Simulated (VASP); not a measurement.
# SrCl2 in VASP: settings compared

Aim: see how the results for SrCl2 move with the level of theory and the settings. Levels: PBE, LDA. Tasks: single point.

All numbers are computed with VASP 6.6.1; they aren't measurements. Logs are shortened: lines on timing, memory, paths and dates and some standing lists are left out, and cuts for length are marked.

## (1) The cell of the first run

The cell holds a slab with vacuum, 3 atoms: a = 4.450 Å, b = 4.450 Å, c = 30.643 Å, α = 90.00°, β = 90.00°, γ = 120.00°.

## (2) Single point, PBE

File INCAR:

```
SYSTEM = SrCl2
ALGO = Normal
DIPOL = 0.5 0.5 0.294
EDIFF = 1E-6
ENCUT = 520
GGA = PE
IDIPOL = 3
ISIF = 2
ISMEAR = -1
LASPH = .TRUE.
LCHARG = .TRUE.
LDIPOL = .TRUE.
LELF = .TRUE.
LREAL = .FALSE.
LVACPOTAV = .TRUE.
LVHAR = .TRUE.
LWAVE = .FALSE.
NBANDS = 19
NELM = 100
PREC = Accurate
SIGMA = 0.02
```

File KPOINTS:

```
k-points
0
G
  6 6 1
  0 0 0
```

File POSCAR:

```
SrCl2
1.0
    4.4503496037      0.0000000000      0.0000000000
   -2.2251748019      3.8541158126      0.0000000000
    0.0000000000      0.0000000000     30.6433977160
Sr Cl
1 2
Direct
    0.0000000000      0.0000000000      0.2937011125
    0.3333333333      0.6666666667      0.3393436114
    0.6666666667      0.3333333333      0.2480586136
```

Potentials or basis: VASP PAW PBE potentials, release 64 (Sr_sv, Cl).

Command:

```bash
$ cat potpaw_PBE.64/Sr_sv/POTCAR potpaw_PBE.64/Cl/POTCAR > POTCAR
$ mpirun -np 1 vasp_std > vasp.out
```

OUTCAR:

```text
SYSTEM = SrCl2
   EDIFF = 1E-6
   ENCUT = 520
   GGA = PE
   ISIF = 2
   ISMEAR = -1
   LASPH = .TRUE.
   LREAL = .FALSE.
   NELM = 100
   PREC = Accurate

 ion  position               nearest neighbor table
   1  0.000  0.000  0.294-   2 2.93   3 2.93   2 2.93   3 2.93   2 2.93   3 2.93
   2  0.333  0.667  0.339-   1 2.93   1 2.93   1 2.93
   3  0.667  0.333  0.248-   1 2.93   1 2.93   1 2.93

  LATTYP: Found a hexagonal cell.
 ALAT       =     4.4503496037
 C/A-ratio  =     6.8856158380

  Lattice vectors:

 A1 = (   4.4503496037,   0.0000000000,   0.0000000000)
 A2 = (  -2.2251748019,   3.8541158126,   0.0000000000)
 A3 = (   0.0000000000,   0.0000000000,  30.6433977160)

Analysis of symmetry for initial positions (statically):
=====================================================================
 Subroutine PRICEL returns:
 Original cell was already a primitive cell.

 Routine SETGRP: Setting up the symmetry group for a
 hexagonal supercell.

 Subroutine GETGRP returns: Found 12 space group operations
 (whereof  6 operations were pure point group operations)
 out of a pool of 24 trial point group operations.

The static configuration has the point symmetry C_3v.
 The point group associated with its full space group is D_3d.

Analysis of symmetry for dynamics (positions and initial velocities):
=====================================================================
 Subroutine PRICEL returns:
 Original cell was already a primitive cell.

 Routine SETGRP: Setting up the symmetry group for a
 hexagonal supercell.

 Subroutine GETGRP returns: Found 12 space group operations
 (whereof  6 operations were pure point group operations)
 out of a pool of 24 trial point group operations.

The dynamic configuration has the point symmetry C_3v.
 The point group associated with its full space group is D_3d.

 Subroutine INISYM returns: Found 12 space group operations
 (whereof  6 operations are pure point group operations),
 and found     1 'primitive' translations

----------------------------------------------------------------------------------------

                                     Primitive cell

  volume of cell :     525.6005

  direct lattice vectors                    reciprocal lattice vectors
     4.450349604  0.000000000  0.000000000     0.224701448  0.129731441  0.000000000
    -2.225174802  3.854115813  0.000000000     0.000000000  0.259462883  0.000000000
     0.000000000  0.000000000 30.643397716     0.000000000  0.000000000  0.032633457

  length of vectors
     4.450349604  4.450349604 30.643397716     0.259462883  0.259462883  0.032633457

  position of ions in fractional coordinates (direct lattice)
     0.000000000  0.000000000  0.293701113
     0.333333333  0.666666667  0.339343611
     0.666666667  0.333333333  0.248058614

  ion indices of the primitive-cell ions
   primitive index   ion index
                 1           1
                 2           2
                 3           3

----------------------------------------------------------------------------------------

 KPOINTS: k-points

Automatic generation of k-mesh.
 Grid dimensions read from file:
 generate k-points for:    6    6    1

 Generating k-lattice:

  Cartesian coordinates                     Fractional coordinates (reciprocal lattice)
     0.037450241  0.021621907  0.000000000     0.166666667  0.000000000  0.000000000
     0.000000000  0.043243814  0.000000000     0.000000000  0.166666667  0.000000000
     0.000000000  0.000000000  0.032633457     0.000000000  0.000000000  1.000000000

  Length of vectors
     0.043243814  0.043243814  0.032633457

  Shift w.r.t. Gamma in fractional coordinates (k-lattice)
     0.000000000  0.000000000  0.000000000

 Subroutine IBZKPT returns following result:
 ===========================================

 Found      7 irreducible k-points:

 Following reciprocal coordinates:
            Coordinates               Weight
  0.000000  0.000000  0.000000      1.000000
  0.166667 -0.000000  0.000000      6.000000
  0.333333 -0.000000  0.000000      6.000000
  0.500000 -0.000000  0.000000      3.000000
  0.166667  0.166667  0.000000      6.000000
  0.333333  0.166667  0.000000     12.000000
  0.333333  0.333333  0.000000      2.000000
   k-points           NKPTS =      7   k-points in BZ     NKDIM =      7   number of bands    NBANDS=     19
   number of dos      NEDOS =    301   number of ions     NIONS =      3
   total plane-waves  NPLWV = 311040
   dimension x,y,z NGX =    36 NGY =   36 NGZ =  240
   dimension x,y,z NGXF=    72 NGYF=   72 NGZF=  480
   ions per type =               1   2
   NGX,Y,Z   is equivalent  to a cutoff of  13.45, 13.45, 13.02 a.u.
   NGXF,Y,Z  is equivalent  to a cutoff of  26.90, 26.90, 26.04 a.u.
 SYSTEM =  SrCl2
   PREC   = accura    normal or accurate (medium, high low for compatibility)
   ISTART =      0    job   : 0-new  1-cont  2-samecut
   ICHARG =      2    charge: 1-file 2-atom 10-const
   ISPIN  =      1    spin polarized calculation?
   LNONCOLLINEAR =      F non collinear calculations
   LSORBIT =      F    spin-orbit coupling
   LASPH  =      T    aspherical Exc in radial PAW
   ENCUT  =  520.0 eV  38.22 Ry    6.18 a.u.   8.27  8.27 56.98*2*pi/ulx,y,z
   NELM   =    100;   NELMIN=  2; NELMDL= -5     # of ELM steps
   EDIFF  = 0.1E-05   stopping-criterion for ELM
   LREAL  =      F    real-space projection
   EDIFFG = 0.1E-04   stopping-criterion for IOM
   NSW    =      0    number of steps for IOM
   IBRION =     -1    ionic relax: 0-MD 1-quasi-New 2-CG
   NFREE  =      0    steps in history (QN), initial steepest desc. (CG)
   ISIF   =      2    stress and relaxation
   ISYM   =      2    0-nonsym 1-usesym 2-fastsym
   POTIM  = 0.5000    time-step for ionic-motion
   TEBEG  =    0.0;   TEEND  =   0.0 temperature during run
   PSTRESS=    0.0 pullay stress
   NELECT =      24.0000    total number of electrons
   NUPDOWN=      -1.0000    fix difference up-down
   EMIN   =  10.00;   EMAX   =-10.00  energy-range for DOS
   EFERMI =   0.00;   METHOD = LEGACY
   ISMEAR =    -1;   SIGMA  =   0.02  broadening in eV -4-tet -1-fermi 0-gaus
   EFERMI_NEDOS =   21; number of points for ismear=-14 and -15
   IALGO  =     38    algorithm
   IMIX   =      4    mixing-type and parameters
     AMIX     =   0.40;   BMIX     =  1.00
     AMIX_MAG =   1.60;   BMIX_MAG =  1.00
  volume/ion in A,a.u.               =     175.20      1182.31
  Fermi-wavevector in a.u.,A,eV,Ry     =   0.585140  1.105755  4.658487  0.342389
  Thomas-Fermi vector in A             =   1.631112
   LORBIT       =      0    0 simple, 1 ext, 2 COOP (PROOUT), +10 PAW based schemes
   GGA     = PE    functional components
   LHFCALC =     F    Hartree Fock is set to
   AEXX    =    0.0000 exact exchange contribution
   IVDW    =     0    specifies the selected vdW correction
   LEPSILON=     F    determine dielectric tensor
   LRPA    =     F    only Hartree local field effects (RPA)
 non-spin polarized calculation
  energy-cutoff  :      520.00
  volume of cell :      525.60
 maximum number of plane-waves:     14190
 NGX is ok and might be reduce to    36
   NGX = 17   NGY = 17   NGZ =113

 dipolmoment           0.000000      0.000000      0.000000 electrons x Angstroem

 number of electron      24.0000004 magnetization

 dipolmoment           0.000000      0.000000     -0.000000 electrons x Angstroem

 Free energy of the ion-electron system (eV)
  ---------------------------------------------------
  ext. energy  EPLUGINS =         0.00000000
  ---------------------------------------------------
  free energy    TOTEN  =       -12.63768487 eV

  energy without entropy =      -12.63768487  energy(sigma->0) =      -12.63768487

 E-fermi :  -6.2272     XC(G=0):  -1.7033

 val. band max:       -6.7246739261   @ k =   0.1667   0.1667   0.0000
 cond. band min:      -0.9498917456   @ k =   0.0000   0.0000   0.0000
 fundamental gap:      5.7747821804
 Fermi energy:        -6.2272343152

 k-point     1 :       0.0000    0.0000    0.0000
  band No.  band energies     occupation
      1     -39.1195      2.00000
      2     -21.3524      2.00000
      3     -21.0848      2.00000
      4     -21.0848      2.00000
      5     -19.1459      2.00000
      6     -18.6506      2.00000
      7      -7.8984      2.00000
      8      -7.6916      2.00000
      9      -7.6916      2.00000
     10      -6.8825      2.00000
     11      -6.8825      2.00000
     12      -6.8067      2.00000
     13      -0.9499      0.00000
     14       0.1835      0.00000
     15       0.1835      0.00000
     16       0.3832      0.00000
     17       0.9971      0.00000
     18       1.2304      0.00000
     19       1.3605      0.00000

 k-point     2 :       0.1667   -0.0000    0.0000
  band No.  band energies     occupation
      1     -39.1176      2.00000
      2     -21.3180      2.00000
      3     -21.1949      2.00000
      4     -21.0941      2.00000
      5     -19.0066      2.00000
      6     -18.7121      2.00000
      7      -7.8574      2.00000
      8      -7.7368      2.00000
      9      -7.6317      2.00000
     10      -7.1000      2.00000
     11      -6.9626      2.00000
     12      -6.7325      2.00000
     13      -0.4815      0.00000
     14      -0.0196      0.00000
     15       0.4836      0.00000
     16       0.4870      0.00000
     17       0.9796      0.00000
     18       1.4755      0.00000
     19       1.6245      0.00000

 k-point     3 :       0.3333   -0.0000    0.0000
  band No.  band energies     occupation
      1     -39.1137      2.00000
      2     -21.4003      2.00000
      3     -21.2222      2.00000
      4     -21.1126      2.00000
      5     -18.9164      2.00000
      6     -18.6860      2.00000
      7      -8.0250      2.00000
      8      -7.6835      2.00000
      9      -7.4968      2.00000
     10      -7.1944      2.00000
     11      -7.1298      2.00000
     12      -6.7704      2.00000
     13      -0.4354      0.00000
     14       0.6471      0.00000
     15       0.8577      0.00000
     16       1.1942      0.00000
     17       1.1946      0.00000
     18       2.2820      0.00000
     19       2.3905      0.00000

 k-point     4 :       0.5000   -0.0000    0.0000
  band No.  band energies     occupation
      1     -39.1118      2.00000
      2     -21.4820      2.00000
      3     -21.1792      2.00000
      4     -21.1218      2.00000
      5     -18.9782      2.00000
      6     -18.5807      2.00000
      7      -8.1968      2.00000
      8      -7.5902      2.00000
      9      -7.3969      2.00000
     10      -7.2426      2.00000
     11      -7.0490      2.00000
     12      -6.9462      2.00000
     13      -0.5371      0.00000
     14       0.7801      0.00000
     15       1.5992      0.00000
     16       1.6475      0.00000
     17       1.7890      0.00000
     18       2.4742      0.00000
     19       2.4788      0.00000

 k-point     5 :       0.1667    0.1667    0.0000
  band No.  band energies     occupation
      1     -39.1147      2.00000
      2     -21.3227      2.00000
      3     -21.2669      2.00000
      4     -21.1225      2.00000
      5     -18.8289      2.00000
      6     -18.7940      2.00000
      7      -7.8913      2.00000
      8      -7.7289      2.00000
      9      -7.5702      2.00000
     10      -7.2182      2.00000
     11      -7.1091      2.00000
     12      -6.7247      2.00000
     13      -0.0775      0.00000
     14       0.1136      0.00000
     15       0.6489      0.00000
     16       0.8262      0.00000
     17       1.2578      0.00000
     18       2.0046      0.00000
     19       2.1279      0.00000

 k-point     6 :       0.3333    0.1667    0.0000
  band No.  band energies     occupation
      1     -39.1118      2.00000
      2     -21.4240      2.00000
      3     -21.2113      2.00000
      4     -21.1651      2.00000
      5     -18.8823      2.00000
      6     -18.6597      2.00000
      7      -8.0516      2.00000
      8      -7.6710      2.00000
      9      -7.4832      2.00000
     10      -7.2451      2.00000
     11      -7.1106      2.00000
     12      -6.8836      2.00000
     13      -0.1909      0.00000
     14       0.5281      0.00000
     15       0.9634      0.00000
     16       1.6463      0.00000
     17       1.8878      0.00000
     18       2.5747      0.00000
     19       2.7794      0.00000

 k-point     7 :       0.3333    0.3333    0.0000
  band No.  band energies     occupation
      1     -39.1108      2.00000
      2     -21.3335      2.00000
      3     -21.3335      2.00000
      4     -21.1742      2.00000
      5     -18.7520      2.00000
      6     -18.7520      2.00000
      7      -7.9014      2.00000
      8      -7.6985      2.00000
      9      -7.6985      2.00000
     10      -7.1071      2.00000
     11      -7.0614      2.00000
     12      -7.0614      2.00000
     13       0.2545      0.00000
     14       0.5288      0.00000
     15       0.5288      0.00000
     16       2.1061      0.00000
     17       2.1061      0.00000
     18       2.8618      0.00000
     19       3.3096      0.00000

------------------------ aborting loop because EDIFF is reached ----------------------------------------

  FORCE on cell =-STRESS in cart. coord.  units (eV):
  Direction    XX          YY          ZZ          XY          YZ          ZX
  --------------------------------------------------------------------------------------
  -------------------------------------------------------------------------------------
  Total        0.0553107      0.0553107      0.0200441     -0.0000000      0.0000000     -0.0000000
  in kB        0.1686025      0.1686025      0.0611000     -0.0000000      0.0000000     -0.0000000
  external PRESSURE =       0.1327683 kB  Pullay stress =       0.0000000 kB

 VOLUME and BASIS-vectors are now :
 -----------------------------------------------------------------------------
  energy-cutoff  :      520.00
  volume of cell :      525.60
      direct lattice vectors                 reciprocal lattice vectors
     4.450349604  0.000000000  0.000000000     0.224701448  0.129731441  0.000000000
    -2.225174802  3.854115813  0.000000000     0.000000000  0.259462883  0.000000000
     0.000000000  0.000000000 30.643397716     0.000000000  0.000000000  0.032633457

 POSITION                                       TOTAL-FORCE (eV/Angst)
 -----------------------------------------------------------------------------------
      0.00000      0.00000      9.00000        -0.000000      0.000000      0.000000
     -0.00000      2.56941     10.39864        -0.000000      0.000000      0.017169
      2.22517      1.28471      7.60136         0.000000     -0.000000     -0.017169
 -----------------------------------------------------------------------------------
    total drift:                                0.000000     -0.000000     -0.000002

  FREE ENERGIE OF THE ION-ELECTRON SYSTEM (eV)
  ---------------------------------------------------
  free  energy   TOTEN  =       -12.6376848681 eV

  energy  without entropy=      -12.6376848681  energy(sigma->0) =      -12.63768487

 vacuum level on the upper side and lower side of the slab         1.234         1.234
```

Run time: 96 s. Hardware: 1 thread of Intel Xeon 6975P-C (Granite Rapids), shared host; peak memory 0.65 GiB.

What came out:

```
Free energy            : -12.6377 eV
Largest force          : 0.017 eV/Å
Band gap on the k mesh : 5.77 eV, indirect (least direct gap 5.86 eV)
```

Forces on the atoms (eV/Å):
```
Sr   0.000  0.000  0.000
Cl   0.000  0.000  0.017
Cl   0.000  0.000 -0.017
```

Levels at points of the mesh, in eV from the valence-band top:
```csv
k point,band 8,band 9,band 10,band 11,band 12,band 13,band 14,band 15,band 16,band 17
"(0.00, 0.00, 0.00)",-0.97,-0.97,-0.16,-0.16,-0.08,5.77,6.91,6.91,7.11,7.72
"(0.50, 0.00, 0.00)",-0.87,-0.67,-0.52,-0.32,-0.22,6.19,7.50,8.32,8.37,8.51
```

## (3) Single point, PBE

This run uses another cell than the first one, of 173.72 Å³/atom, 0.992 times its volume.

File INCAR:

```
PREC = Accurate
ENCUT = 520
EDIFF = 1E-7
ISMEAR = -1
SIGMA = 0.02
LREAL = F
LASPH = T
NELM = 100
ALGO = Normal
ISIF = 2
LWAVE = F
LCHARG = T
LDIPOL = T
IDIPOL = 3
DIPOL = 0.5 0.5 0.294
GGA = PE
LELF = T
LVHAR = T
LVACPOTAV = T
NBANDS = 19
```

File KPOINTS:

```
Automatic mesh
0
Gamma
  6 6 1
```

File POSCAR:

```
SrCl2
1.0
    4.4315685284      0.0000000000      0.0000000000
   -2.2157842642      3.8378509242      0.0000000000
    0.0000000000      0.0000000000     30.6433977160
Sr Cl
1 2
Direct
    0.0000000000      0.0000000000      0.2937011125
    0.3333333333      0.6666666667      0.3391454334
    0.6666666667      0.3333333333      0.2482567916
```

Potentials or basis: VASP PAW PBE potentials, release 64 (Sr_sv, Cl).

Command:

```bash
$ cat potpaw_PBE.64/Sr_sv/POTCAR potpaw_PBE.64/Cl/POTCAR > POTCAR
$ mpirun -np 1 vasp_std > vasp.out
```

Run time: 1.9 min. Hardware: 1 thread of Intel Xeon 6975P-C (Granite Rapids), shared host; peak memory 0.66 GiB.

Results (log left out):

* Free energy: -12.6353 eV
* Largest force: 0.075 eV/Å
* Band gap on the k mesh: 5.81 eV, indirect (least direct gap 5.90 eV)

Forces on the atoms (eV/Å):
```
Sr   0.000  0.000  0.000
Cl   0.000  0.000  0.075
Cl   0.000  0.000 -0.075
```

Levels at points of the mesh, in eV from the valence-band top:
| k point | band 10 | band 11 | band 12 | band 13 | band 14 | band 15 |
| --- | --- | --- | --- | --- | --- | --- |
| (0.00, 0.00, 0.00) | -0.16 | -0.16 | -0.09 | 5.81 | 6.93 | 6.93 |
| (0.50, 0.00, 0.00) | -0.52 | -0.33 | -0.22 | 6.20 | 7.54 | 8.36 |

## (4) Single point, LDA

This run uses another cell than the first one, of 173.72 Å³/atom, 0.992 times its volume.

File INCAR:

```
PREC = Accurate
ENCUT = 520
EDIFF = 1E-6
ISMEAR = 0
SIGMA = 0.01
LREAL = False
LASPH = True
NELM = 100
ALGO = Normal
ISIF = 2
LWAVE = False
LCHARG = True
LDIPOL = True
IDIPOL = 3
DIPOL = 0.5 0.5 0.294
GGA = CA
LELF = True
LVHAR = True
LVACPOTAV = True
NBANDS = 19
```

File KPOINTS:

```
regular mesh
0
Gamma
  6 6 1
```

POSCAR is that of step 3.

Potentials or basis: VASP PAW LDA potentials, release 64 (Sr_sv, Cl).

Command:

```bash
$ cat potpaw_LDA.64/Sr_sv/POTCAR potpaw_LDA.64/Cl/POTCAR > POTCAR
$ mpirun -np 1 vasp_std > vasp.out
```

It took 83 s on 1 thread of Intel Xeon 6975P-C (Granite Rapids), shared host; peak memory 0.48 GiB.

Results (log left out):

| Item | Value |
| --- | --- |
| Free energy | -13.5940 eV |
| Largest force | 0.297 eV/Å |
| Band gap on the k mesh | 5.52 eV, indirect (least direct gap 5.62 eV) |

Forces on the atoms (eV/Å):
```
Sr   0.000  0.000  0.000
Cl   0.000  0.000 -0.297
Cl   0.000  0.000  0.297
```

Levels at points of the mesh, in eV from the valence-band top:
| k point | band 10 | band 11 | band 12 | band 13 | band 14 | band 15 |
| --- | --- | --- | --- | --- | --- | --- |
| (0.00, 0.00, 0.00) | -0.16 | -0.16 | -0.10 | 5.52 | 6.69 | 6.69 |
| (0.50, 0.00, 0.00) | -0.53 | -0.35 | -0.23 | 5.92 | 7.32 | 8.10 |

## (5) The runs side by side

| level | potentials or basis | cell | smearing | gap on the mesh (eV) | largest force (eV/Å) |
| --- | --- | --- | --- | --- | --- |
| PBE | VASP PAW PBE potentials, release 64 (Sr_sv, Cl) | a = 4.450, b = 4.450, c = 30.643 Å, angles 90.0, 90.0, 120.0°, 3 atoms | fermi-dirac 0.02 eV | 5.77 | 0.02 |
| PBE | VASP PAW PBE potentials, release 64 (Sr_sv, Cl) | a = 4.432, b = 4.432, c = 30.643 Å, angles 90.0, 90.0, 120.0°, 3 atoms | fermi-dirac 0.02 eV | 5.81 | 0.07 |
| LDA | VASP PAW LDA potentials, release 64 (Sr_sv, Cl) | a = 4.432, b = 4.432, c = 30.643 Å, angles 90.0, 90.0, 120.0°, 3 atoms | gaussian 0.01 eV | 5.52 | 0.30 |

Alike in all rows: task single point; no spin polarisation; k mesh 6 × 6 × 1; cutoff (eV) 520.

Absolute energies hang on the potentials; compare differences alone.
